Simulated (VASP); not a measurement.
# Ti3C in VASP: relaxation of the atoms with PBE

Aim: the relaxation of the atoms of Ti3C with PBE.

Program: VASP 6.6.1. These are calculated values, not measurements. Logs are shortened: lines on timing, memory, paths and dates and some standing lists are left out, and cuts for length are marked.

### 1 The cell of the first run

The cell holds a slab with vacuum, 4 atoms: a = 2.908 Å, b = 2.908 Å, c = 19.306 Å, α = 90.00°, β = 90.00°, γ = 90.00°.

### 2 Relaxation of the atoms, PBE

File INCAR:

```
PREC = Accurate
ENCUT = 520
EDIFF = 1E-6
ISMEAR = 0
SIGMA = 0.1
LREAL = F
LASPH = T
NELM = 60
ALGO = Fast
ISIF = 2
LWAVE = F
LCHARG = F
LDIPOL = T
IDIPOL = 3
DIPOL = 0.5 0.5 0.353
GGA = PE
IBRION = 2
NSW = 36
EDIFFG = -0.025
```

File KPOINTS:

```
regular mesh
0
Gamma
  9 9 1
```

File POSCAR:

```
Ti3C
1.0
    2.9075446952      0.0000000000      0.0000000000
    0.0000000000      2.9075446952      0.0000000000
    0.0000000000      0.0000000000     19.3059824261
Ti C
3 1
Selective dynamics
Direct
    0.5000000000      0.5000000000      0.2071896634  F F F
    0.0000000000      0.0000000000      0.3057583540  F F F
    0.5000000000      0.5000000000      0.4043297178  F F F
    0.6666666667      0.6666666667      0.4963562397  F F T
```

Potentials or basis: VASP PAW PBE potentials, release 64 (Ti_sv, C).

Started as:

```bash
$ cat potpaw_PBE.64/Ti_sv/POTCAR potpaw_PBE.64/C/POTCAR > POTCAR
$ mpirun -np 1 vasp_std > vasp.out
```

OUTCAR:

```text
PREC = Accurate
   ENCUT = 520
   EDIFF = 1E-6
   ISMEAR = 0
   LREAL = F
   LASPH = T
   NELM = 60
   ISIF = 2
   GGA = PE
   IBRION = 2
   NSW = 36
   EDIFFG = -0.025

 ion  position               nearest neighbor table
   1  0.500  0.500  0.207-   2 2.80   2 2.80   2 2.80   2 2.80
   2  0.000  0.000  0.306-   1 2.80   1 2.80   1 2.80   1 2.80   3 2.80   3 2.80   3 2.80   3 2.80

   3  0.500  0.500  0.404-   4 1.90   2 2.80   2 2.80   2 2.80   2 2.80
   4  0.667  0.667  0.496-   3 1.90

  LATTYP: Found a simple tetragonal cell.
 ALAT       =     2.9075446952
 C/A-ratio  =     6.6399606713

  Lattice vectors:

 A1 = (   2.9075446952,   0.0000000000,   0.0000000000)
 A2 = (   0.0000000000,   2.9075446952,   0.0000000000)
 A3 = (   0.0000000000,   0.0000000000,  19.3059824261)

Analysis of symmetry for initial positions (statically):
=====================================================================
 Subroutine PRICEL returns:
 Original cell was already a primitive cell.

 Routine SETGRP: Setting up the symmetry group for a
 simple tetragonal supercell.

 Subroutine GETGRP returns: Found  2 space group operations
 (whereof  2 operations were pure point group operations)
 out of a pool of 16 trial point group operations.

The static configuration has the point symmetry C_1h.

Analysis of symmetry for dynamics (positions and initial velocities):
=====================================================================
 Subroutine PRICEL returns:
 Original cell was already a primitive cell.

 Routine SETGRP: Setting up the symmetry group for a
 simple tetragonal supercell.

 Subroutine GETGRP returns: Found  2 space group operations
 (whereof  2 operations were pure point group operations)
 out of a pool of 16 trial point group operations.

The dynamic configuration has the point symmetry C_1h.

Analysis of constrained symmetry for selective dynamics:
=====================================================================
 Subroutine PRICEL returns:
 Original cell was already a primitive cell.

 Routine SETGRP: Setting up the symmetry group for a
 simple tetragonal supercell.

 Subroutine GETGRP returns: Found  2 space group operations
 (whereof  2 operations were pure point group operations)
 out of a pool of 16 trial point group operations.

The constrained configuration has the point symmetry C_1h.

 Subroutine INISYM returns: Found  2 space group operations
 (whereof  2 operations are pure point group operations),
 and found     1 'primitive' translations

----------------------------------------------------------------------------------------

                                     Primitive cell

  volume of cell :     163.2092

  direct lattice vectors                    reciprocal lattice vectors
     2.907544695  0.000000000  0.000000000     0.343932804  0.000000000  0.000000000
     0.000000000  2.907544695  0.000000000     0.000000000  0.343932804  0.000000000
     0.000000000  0.000000000 19.305982426     0.000000000  0.000000000  0.051797416

  length of vectors
     2.907544695  2.907544695 19.305982426     0.343932804  0.343932804  0.051797416

  position of ions in fractional coordinates (direct lattice)
     0.500000000  0.500000000  0.207189663
     0.000000000  0.000000000  0.305758354
     0.500000000  0.500000000  0.404329718
     0.666666667  0.666666667  0.496356240

  ion indices of the primitive-cell ions
   primitive index   ion index
                 1           1
                 2           2
                 3           3
                 4           4

----------------------------------------------------------------------------------------

 KPOINTS: regular mesh

Automatic generation of k-mesh.
 Grid dimensions read from file:
 generate k-points for:    9    9    1

 Generating k-lattice:

  Cartesian coordinates                     Fractional coordinates (reciprocal lattice)
     0.038214756  0.000000000  0.000000000     0.111111111  0.000000000  0.000000000
     0.000000000  0.038214756  0.000000000     0.000000000  0.111111111  0.000000000
     0.000000000  0.000000000  0.051797416     0.000000000  0.000000000  1.000000000

  Length of vectors
     0.038214756  0.038214756  0.051797416

  Shift w.r.t. Gamma in fractional coordinates (k-lattice)
     0.000000000  0.000000000  0.000000000

 Subroutine IBZKPT returns following result:
 ===========================================

 Found     25 irreducible k-points:

 Following reciprocal coordinates:
            Coordinates               Weight
  0.000000  0.000000  0.000000      1.000000
  0.111111  0.000000  0.000000      4.000000
  0.222222  0.000000  0.000000      4.000000
  0.333333  0.000000  0.000000      4.000000
  0.444444  0.000000  0.000000      4.000000
  0.111111  0.111111  0.000000      2.000000
[... 16 lines left out ...]
 -0.333333  0.444444  0.000000      4.000000
  0.444444  0.444444  0.000000      2.000000
   k-points           NKPTS =     25   k-points in BZ     NKDIM =     25   number of bands    NBANDS=     24
   number of dos      NEDOS =    301   number of ions     NIONS =      4
   total plane-waves  NPLWV =  82944
   dimension x,y,z NGX =    24 NGY =   24 NGZ =  144
   dimension x,y,z NGXF=    48 NGYF=   48 NGZF=  288
   ions per type =               3   1
   NGX,Y,Z   is equivalent  to a cutoff of  13.72, 13.72, 12.40 a.u.
   NGXF,Y,Z  is equivalent  to a cutoff of  27.45, 27.45, 24.80 a.u.
 SYSTEM =  unknown system
   PREC   = accura    normal or accurate (medium, high low for compatibility)
   ISTART =      0    job   : 0-new  1-cont  2-samecut
   ICHARG =      2    charge: 1-file 2-atom 10-const
   ISPIN  =      1    spin polarized calculation?
   LNONCOLLINEAR =      F non collinear calculations
   LSORBIT =      F    spin-orbit coupling
   LASPH  =      T    aspherical Exc in radial PAW
   ENCUT  =  520.0 eV  38.22 Ry    6.18 a.u.   5.41  5.41 35.90*2*pi/ulx,y,z
   NELM   =     60;   NELMIN=  2; NELMDL= -5     # of ELM steps
   EDIFF  = 0.1E-05   stopping-criterion for ELM
   LREAL  =      F    real-space projection
   EDIFFG = -.3E-01   stopping-criterion for IOM
   NSW    =     36    number of steps for IOM
   IBRION =      2    ionic relax: 0-MD 1-quasi-New 2-CG
   NFREE  =      1    steps in history (QN), initial steepest desc. (CG)
   ISIF   =      2    stress and relaxation
   ISYM   =      2    0-nonsym 1-usesym 2-fastsym
   POTIM  = 0.5000    time-step for ionic-motion
   TEBEG  =    0.0;   TEEND  =   0.0 temperature during run
   PSTRESS=    0.0 pullay stress
   NELECT =      40.0000    total number of electrons
   NUPDOWN=      -1.0000    fix difference up-down
   EMIN   =  10.00;   EMAX   =-10.00  energy-range for DOS
   EFERMI =   0.00;   METHOD = LEGACY
   ISMEAR =     0;   SIGMA  =   0.10  broadening in eV -4-tet -1-fermi 0-gaus
   EFERMI_NEDOS =   21; number of points for ismear=-14 and -15
   IALGO  =     68    algorithm
   IMIX   =      4    mixing-type and parameters
     AMIX     =   0.40;   BMIX     =  1.00
     AMIX_MAG =   1.60;   BMIX_MAG =  1.00
  volume/ion in A,a.u.               =      40.80       275.35
  Fermi-wavevector in a.u.,A,eV,Ry     =   1.024503  1.936030 14.280764  1.049607
  Thomas-Fermi vector in A             =   2.158294
   LORBIT       =      0    0 simple, 1 ext, 2 COOP (PROOUT), +10 PAW based schemes
   GGA     = PE    functional components
   LHFCALC =     F    Hartree Fock is set to
   AEXX    =    0.0000 exact exchange contribution
   IVDW    =     0    specifies the selected vdW correction
   LEPSILON=     F    determine dielectric tensor
   LRPA    =     F    only Hartree local field effects (RPA)
 conjugate gradient relaxation of ions
 non-spin polarized calculation
 RMM-DIIS sequential band-by-band and
 Gauss-broadening in eV      SIGMA  =   0.10
  energy-cutoff  :      520.00
  volume of cell :      163.21
 maximum number of plane-waves:      4439
 NGX is ok and might be reduce to    24

 dipolmoment           0.000000      0.000000     -0.001557 electrons x Angstroem

--------------------------------------- Ionic step        1  -------------------------------------------

 number of electron      40.0000013 magnetization

 Free energy of the ion-electron system (eV)
  ---------------------------------------------------
  ext. energy  EPLUGINS =         0.00000000
  ---------------------------------------------------
  free energy    TOTEN  =       -26.65399475 eV

  energy without entropy =      -26.61220458  energy(sigma->0) =      -26.63309966

------------------------ aborting loop EDIFF was not reached (unconverged)  ----------------------------

  FORCE on cell =-STRESS in cart. coord.  units (eV):
  Direction    XX          YY          ZZ          XY          YZ          ZX
  --------------------------------------------------------------------------------------
  -------------------------------------------------------------------------------------
  Total       -1.4877279     -1.4877279      0.8542238      0.8864130      0.8295945      0.8295918
  in kB      -14.6045908    -14.6045908      8.3856653      8.7016578      8.1438871      8.1438610
  external PRESSURE =      -6.9411721 kB  Pullay stress =       0.0000000 kB

 VOLUME and BASIS-vectors are now :
 -----------------------------------------------------------------------------
  energy-cutoff  :      520.00
  volume of cell :      163.21
      direct lattice vectors                 reciprocal lattice vectors
     2.907544695  0.000000000  0.000000000     0.343932804  0.000000000  0.000000000
     0.000000000  2.907544695  0.000000000     0.000000000  0.343932804  0.000000000
     0.000000000  0.000000000 19.305982426     0.000000000  0.000000000  0.051797416
[... 90 lines left out ...]
  energy  without entropy=      -26.6231405160  energy(sigma->0) =      -26.64370071

--------------------------------------- Ionic step        4  -------------------------------------------

 number of electron      40.0000013 magnetization

 dipolmoment           0.000000      0.000000      0.147358 electrons x Angstroem

 Free energy of the ion-electron system (eV)
  ---------------------------------------------------
  ext. energy  EPLUGINS =         0.00000000
  ---------------------------------------------------
  free energy    TOTEN  =       -26.66441643 eV

  energy without entropy =      -26.62335541  energy(sigma->0) =      -26.64388592

 E-fermi :  -0.5884     XC(G=0):  -5.2627

 val. band max:       -0.5888314703   @ k =   0.0000   0.0000   0.0000
 cond. band min:      -0.5837364311   @ k =   0.3333   0.0000   0.0000
 fundamental gap:      0.0050950392
 Fermi energy:        -0.5884412879

 k-point     1 :       0.0000    0.0000    0.0000
  band No.  band energies     occupation
      1     -57.4235      2.00000
      2     -57.0311      2.00000
      3     -56.6575      2.00000
      4     -33.8390      2.00000
      5     -33.4603      2.00000
      6     -33.4523      2.00000
[... 637 lines left out ...]
     23       0.4470      0.00000
     24       1.7493      0.00000

 [... further k-points ...]

------------------------ aborting loop because EDIFF is reached ----------------------------------------

 vacuum level on the upper side and lower side of the slab       (xc-potential included)         1.396        -1.725

  FORCE on cell =-STRESS in cart. coord.  units (eV):
  Direction    XX          YY          ZZ          XY          YZ          ZX
  --------------------------------------------------------------------------------------
  -------------------------------------------------------------------------------------
  Total       -1.2018443     -1.2018443      1.7648909      1.0255862      1.1157854      1.1157821
  in kB      -11.7981545    -11.7981545     17.3254187     10.0678803     10.9533398     10.9533076
  external PRESSURE =      -2.0902968 kB  Pullay stress =       0.0000000 kB

 VOLUME and BASIS-vectors are now :
 -----------------------------------------------------------------------------
  energy-cutoff  :      520.00
  volume of cell :      163.21
      direct lattice vectors                 reciprocal lattice vectors
     2.907544695  0.000000000  0.000000000     0.343932804  0.000000000  0.000000000
     0.000000000  2.907544695  0.000000000     0.000000000  0.343932804  0.000000000
     0.000000000  0.000000000 19.305982426     0.000000000  0.000000000  0.051797416
[... 10 lines left out ...]
  FREE ENERGIE OF THE ION-ELECTRON SYSTEM (eV)
  ---------------------------------------------------
  free  energy   TOTEN  =       -26.6644164318 eV

  energy  without entropy=      -26.6233554069  energy(sigma->0) =      -26.64388592

 reached required accuracy - stopping structural energy minimisation

 vacuum level on the upper side and lower side of the slab         6.257         3.054
```

It took 19 min on 1 thread of Oxide Virtual Turin-like, shared host; peak memory 0.3 GiB.

What came out:

```yaml
Free_energy: -26.6644 eV
Energy_gained_by_relaxing: 2.6 meV/atom
Ionic_steps: 4
Band_gap_on_the_k_mesh: zero (bands 20 and 21 overlap by 0.30 eV)
```

The path:
```tsv
step	energy change (eV)	largest force on free atoms (eV/Å)	pressure (GPa)
1	0.0000	0.4344	-0.69
2	-0.0073	0.2492	-0.46
3	-0.0103	0.0574	-0.27
4	-0.0104	0.0028	-0.21
```

Final structure:
```
CELL_PARAMETERS angstrom
2.90754 0.00000 0.00000
0.00000 2.90754 0.00000
0.00000 0.00000 19.30598
ATOMIC_POSITIONS crystal
Ti 0.50000 0.50000 0.20719
Ti 0.00000 0.00000 0.30576
Ti 0.50000 0.50000 0.40433
C 0.66667 0.66667 0.49400
```

Levels at points of the mesh, in eV from the Fermi level:
| k point | band 18 | band 19 | band 20 | band 21 | band 22 | band 23 |
| --- | --- | --- | --- | --- | --- | --- |
| (0.00, 0.00, 0.00) | -0.56 | -0.56 | 0.00 | 0.65 | 1.09 | 1.14 |
